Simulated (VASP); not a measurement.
# Pb (P6_3/mmc) in VASP: a series of runs, part 2 of 2

VASP 6.6.1. The steps go on from the part before.

## 3. Relaxation of cell and atoms, PBE

This run uses another cell than the first one, of 31.91 Å³/atom.

The input, INCAR:

```
SYSTEM = Pb
PREC = Accurate
ENCUT = 500
EDIFF = 1E-7
ISMEAR = -1
SIGMA = 0.05
LREAL = .False.
LASPH = .True.
NELM = 120
ALGO = Normal
ISIF = 3
LWAVE = .False.
LCHARG = .False.
GGA = PE
IBRION = 2
NSW = 60
EDIFFG = -0.005
GGA_COMPAT = .False.
NELMIN = 4
```

The input, KPOINTS:

```
regular mesh
0
Gamma
  14 14 8
  0 0 0
```

The input, POSCAR:

```
Pb
1.0
    3.5698929791      0.0000000000      0.0000000000
   -1.7849464896      3.0916180087      0.0000000000
    0.0000000000      0.0000000000      5.7832266262
Pb
2
Direct
    0.3333333333      0.6666666667      0.2500000000
    0.6666666667      0.3333333333      0.7500000000
```

Potentials or basis: VASP PAW PBE potentials, release 64 (Pb_d).

Started as:

```sh
cat potpaw_PBE.64/Pb_d/POTCAR > POTCAR
mpirun -np 1 vasp_std > vasp.out
```

OUTCAR:

```text
SYSTEM = Pb
   PREC = Accurate
   ENCUT = 500
   EDIFF = 1E-7
   ISMEAR = -1
   LREAL = .False.
   LASPH = .True.
   NELM = 120
   ISIF = 3
   GGA = PE
   IBRION = 2
   NSW = 60
   EDIFFG = -0.005
   NELMIN = 4

 ion  position               nearest neighbor table
   1  0.333  0.667  0.250-   2 3.55   2 3.55   2 3.55   2 3.55   2 3.55   2 3.55
   2  0.667  0.333  0.750-   1 3.55   1 3.55   1 3.55   1 3.55   1 3.55   1 3.55

  LATTYP: Found a hexagonal cell.
 ALAT       =     3.5698929791
 C/A-ratio  =     1.6200000000

  Lattice vectors:

 A1 = (   3.5698929791,   0.0000000000,   0.0000000000)
 A2 = (  -1.7849464896,   3.0916180087,   0.0000000000)
 A3 = (   0.0000000000,   0.0000000000,   5.7832266262)

Analysis of symmetry for initial positions (statically):
=====================================================================
 Subroutine PRICEL returns:
 Original cell was already a primitive cell.

 Routine SETGRP: Setting up the symmetry group for a
 hexagonal supercell.

 Subroutine GETGRP returns: Found 24 space group operations
 (whereof 12 operations were pure point group operations)
 out of a pool of 24 trial point group operations.

The static configuration has the point symmetry D_3d.
 The point group associated with its full space group is D_6h.

Analysis of symmetry for dynamics (positions and initial velocities):
=====================================================================
 Subroutine PRICEL returns:
 Original cell was already a primitive cell.

 Routine SETGRP: Setting up the symmetry group for a
 hexagonal supercell.

 Subroutine GETGRP returns: Found 24 space group operations
 (whereof 12 operations were pure point group operations)
 out of a pool of 24 trial point group operations.

The dynamic configuration has the point symmetry D_3d.
 The point group associated with its full space group is D_6h.

 Subroutine INISYM returns: Found 24 space group operations
 (whereof 12 operations are pure point group operations),
 and found     1 'primitive' translations

----------------------------------------------------------------------------------------

                                     Primitive cell

  volume of cell :      63.8280

  direct lattice vectors                    reciprocal lattice vectors
     3.569892979  0.000000000  0.000000000     0.280120442  0.161727613  0.000000000
    -1.784946490  3.091618009  0.000000000     0.000000000  0.323455225  0.000000000
     0.000000000  0.000000000  5.783226626     0.000000000  0.000000000  0.172913853

  length of vectors
     3.569892979  3.569892979  5.783226626     0.323455225  0.323455225  0.172913853

  position of ions in fractional coordinates (direct lattice)
     0.333333333  0.666666667  0.250000000
     0.666666667  0.333333333  0.750000000

  ion indices of the primitive-cell ions
   primitive index   ion index
                 1           1
                 2           2

----------------------------------------------------------------------------------------

 KPOINTS: regular mesh

Automatic generation of k-mesh.
 Grid dimensions read from file:
 generate k-points for:   14   14    8

 Generating k-lattice:

[... 42 lines left out ...]
 [... further k-points ...]
   k-points           NKPTS =    120   k-points in BZ     NKDIM =    120   number of bands    NBANDS=     18
   number of dos      NEDOS =    301   number of ions     NIONS =      2
   total plane-waves  NPLWV =  32928
   dimension x,y,z NGX =    28 NGY =   28 NGZ =   42
   dimension x,y,z NGXF=    56 NGYF=   56 NGZF=   84
   ions per type =               2
   NGX,Y,Z   is equivalent  to a cutoff of  13.04, 13.04, 12.07 a.u.
   NGXF,Y,Z  is equivalent  to a cutoff of  26.08, 26.08, 24.15 a.u.
 SYSTEM =  Pb
   PREC   = accura    normal or accurate (medium, high low for compatibility)
   ISTART =      0    job   : 0-new  1-cont  2-samecut
   ICHARG =      2    charge: 1-file 2-atom 10-const
   ISPIN  =      1    spin polarized calculation?
   LNONCOLLINEAR =      F non collinear calculations
   LSORBIT =      F    spin-orbit coupling
   LASPH  =      T    aspherical Exc in radial PAW
   ENCUT  =  500.0 eV  36.75 Ry    6.06 a.u.   6.51  6.51 10.54*2*pi/ulx,y,z
   NELM   =    120;   NELMIN=  4; NELMDL= -5     # of ELM steps
   EDIFF  = 0.1E-06   stopping-criterion for ELM
   LREAL  =      F    real-space projection
   EDIFFG = -.5E-02   stopping-criterion for IOM
   NSW    =     60    number of steps for IOM
   IBRION =      2    ionic relax: 0-MD 1-quasi-New 2-CG
   NFREE  =      1    steps in history (QN), initial steepest desc. (CG)
   ISIF   =      3    stress and relaxation
   ISYM   =      2    0-nonsym 1-usesym 2-fastsym
   POTIM  = 0.5000    time-step for ionic-motion
   TEBEG  =    0.0;   TEEND  =   0.0 temperature during run
   PSTRESS=    0.0 pullay stress
   NELECT =      28.0000    total number of electrons
   NUPDOWN=      -1.0000    fix difference up-down
   EMIN   =  10.00;   EMAX   =-10.00  energy-range for DOS
   EFERMI =   0.00;   METHOD = LEGACY
   ISMEAR =    -1;   SIGMA  =   0.05  broadening in eV -4-tet -1-fermi 0-gaus
   EFERMI_NEDOS =   21; number of points for ismear=-14 and -15
   IALGO  =     38    algorithm
   IMIX   =      4    mixing-type and parameters
     AMIX     =   0.40;   BMIX     =  1.00
     AMIX_MAG =   1.60;   BMIX_MAG =  1.00
  volume/ion in A,a.u.               =      31.91       215.37
  Fermi-wavevector in a.u.,A,eV,Ry     =   1.243914  2.350657 21.052602  1.547323
  Thomas-Fermi vector in A             =   2.378204
   LORBIT       =      0    0 simple, 1 ext, 2 COOP (PROOUT), +10 PAW based schemes
   GGA     = PE    functional components
   LHFCALC =     F    Hartree Fock is set to
   AEXX    =    0.0000 exact exchange contribution
   IVDW    =     0    specifies the selected vdW correction
   LEPSILON=     F    determine dielectric tensor
   LRPA    =     F    only Hartree local field effects (RPA)
 conjugate gradient relaxation of ions
 non-spin polarized calculation
  energy-cutoff  :      500.00
  volume of cell :       63.83
 maximum number of plane-waves:      1653
 NGX is ok and might be reduce to    28

--------------------------------------- Ionic step        1  -------------------------------------------

 number of electron      27.9999998 magnetization

 Free energy of the ion-electron system (eV)
  ---------------------------------------------------
  ext. energy  EPLUGINS =         0.00000000
  ---------------------------------------------------
  free energy    TOTEN  =        -7.10045885 eV

  energy without entropy =       -7.08897556  energy(sigma->0) =       -7.09471721

------------------------ aborting loop because EDIFF is reached ----------------------------------------

  FORCE on cell =-STRESS in cart. coord.  units (eV):
  Direction    XX          YY          ZZ          XY          YZ          ZX
  --------------------------------------------------------------------------------------
  -------------------------------------------------------------------------------------
  Total       -0.1486017     -0.1486017      0.1946396      0.0000000      0.0000000      0.0000000
  in kB       -3.7301221     -3.7301221      4.8857429      0.0000000      0.0000000      0.0000000
  external PRESSURE =      -0.8581671 kB  Pullay stress =       0.0000000 kB
[... 167 lines left out ...]
--------------------------------------- Ionic step        6  -------------------------------------------

 number of electron      28.0000000 magnetization

 Free energy of the ion-electron system (eV)
  ---------------------------------------------------
  ext. energy  EPLUGINS =         0.00000000
  ---------------------------------------------------
  free energy    TOTEN  =        -7.10329534 eV

  energy without entropy =       -7.09163830  energy(sigma->0) =       -7.09746682

 E-fermi :   6.7399     XC(G=0):  -9.9618

 val. band max:        6.7292880672   @ k =   0.2143   0.0714   0.0000
 cond. band min:       6.7775751069   @ k =   0.5000   0.0000   0.1250
 fundamental gap:      0.0482870397
 Fermi energy:         6.7399141833

 k-point     1 :       0.0000    0.0000    0.0000
  band No.  band energies     occupation
      1     -10.3070      2.00000
      2     -10.2947      2.00000
      3     -10.2706      2.00000
      4     -10.2706      2.00000
      5     -10.2541      2.00000
      6     -10.2541      2.00000
[... 481 lines left out ...]
      5     -10.2073      2.00000
      6     -10.1691      2.00000
[... 10 lines left out ...]
     17       7.6813      0.00000
     18       8.2054      0.00000

 [... further k-points ...]

------------------------ aborting loop because EDIFF is reached ----------------------------------------

  FORCE on cell =-STRESS in cart. coord.  units (eV):
  Direction    XX          YY          ZZ          XY          YZ          ZX
  --------------------------------------------------------------------------------------
  -------------------------------------------------------------------------------------
  Total       -0.0022119     -0.0022119     -0.0006369      0.0000000      0.0000000      0.0000000
  in kB       -0.0557332     -0.0557332     -0.0160486      0.0000000      0.0000000      0.0000000
  external PRESSURE =      -0.0425050 kB  Pullay stress =       0.0000000 kB
[... 17 lines left out ...]
  FREE ENERGIE OF THE ION-ELECTRON SYSTEM (eV)
  ---------------------------------------------------
  free  energy   TOTEN  =        -7.1032953428 eV

  energy  without entropy=       -7.0916383038  energy(sigma->0) =       -7.09746682

 reached required accuracy - stopping structural energy minimisation
```

OSZICAR:

```text
N       E                     dE             d eps       ncg     rms          rms(c)
DAV:   1     0.279003405017E+03    0.27900E+03   -0.14362E+04  4320   0.182E+03
DAV:   2     0.121672152904E+02   -0.26684E+03   -0.26348E+03  4326   0.429E+02
[... 48 lines left out ...]
DAV:   1    -0.710360868084E+01   -0.32137E-03   -0.10542E-02  4624   0.183E+00    0.901E-02
DAV:   2    -0.710333618284E+01    0.27250E-03   -0.62987E-04  4586   0.440E-01    0.343E-02
DAV:   3    -0.710329271488E+01    0.43468E-04   -0.18610E-04  5180   0.231E-01    0.478E-03
DAV:   4    -0.710329456954E+01   -0.18547E-05   -0.73601E-06  4950   0.300E-02    0.144E-03
DAV:   5    -0.710329527268E+01   -0.70314E-06   -0.86354E-07  5466   0.114E-02    0.998E-04
DAV:   6    -0.710329534277E+01   -0.70085E-07   -0.55023E-08  2164   0.431E-03
   6 F= -.71032953E+01 E0= -.70974668E+01  d E =-.784790E-04
```

CONTCAR:

```text
Pb
   1.00000000000000
     3.5376716414679188    0.0000000000005228    0.0000000000000000
    -1.7688358207830552    3.0637135117662315    0.0000000000000000
    -0.0000000000000000    0.0000000000000000    5.8667534202117677
  Pb
     2
Direct
     0.3333333332999970    0.6666666667000030    0.2500000000000000
     0.6666666667000030    0.3333333332999970    0.7500000000000000

  0.00000000E+00  0.00000000E+00  0.00000000E+00
  0.00000000E+00  0.00000000E+00  0.00000000E+00
```

Run time: 7.8 min. Hardware: 1 thread of Oxide Virtual Turin-like, shared host; peak memory 0.22 GiB.

Results:

```yaml
Free_energy: -7.1033 eV
Relaxed_volume: 31.79 Å³/atom
Relaxed_cell: a = 3.538 Å, b = 3.538 Å, c = 5.867 Å, α = 90.00°, β = 90.00°, γ = 120.00°
Space_group_after_relaxing_to_0.1_Å: P6_3/mmc (No. 194)
Energy_gained_by_relaxing: 1.4 meV/atom
Ionic_steps: 6
Pressure_after_relaxing: 0.0 GPa
Band_gap_on_the_k_mesh: zero (bands 14 and 15 overlap by 7.13 eV)
```

Step by step:
```tsv
step	energy change (eV)	largest force (eV/Å)	pressure (GPa)	volume (Å³)
1	0.0000	0.0000	-0.09	63.83
2	-0.0016	0.0000	-0.02	63.67
3	-0.0028	0.0000	0.11	63.41
4	-0.0028	0.0000	0.11	63.39
5	-0.0028	0.0000	-0.04	63.65
6	-0.0028	0.0000	0.00	63.59
```

Final structure:
```
Pb
1.0
     3.53767    0.00000    0.00000
    -1.76884    3.06371    0.00000
     0.00000    0.00000    5.86675
Pb
2
Direct
  0.33333 0.66667 0.25000
  0.66667 0.33333 0.75000
```

Caveat: spin-orbit coupling is left out, which moves the levels of the heavy elements.

The gap in the log of VASP goes by the Fermi energy; the results here count the filled bands.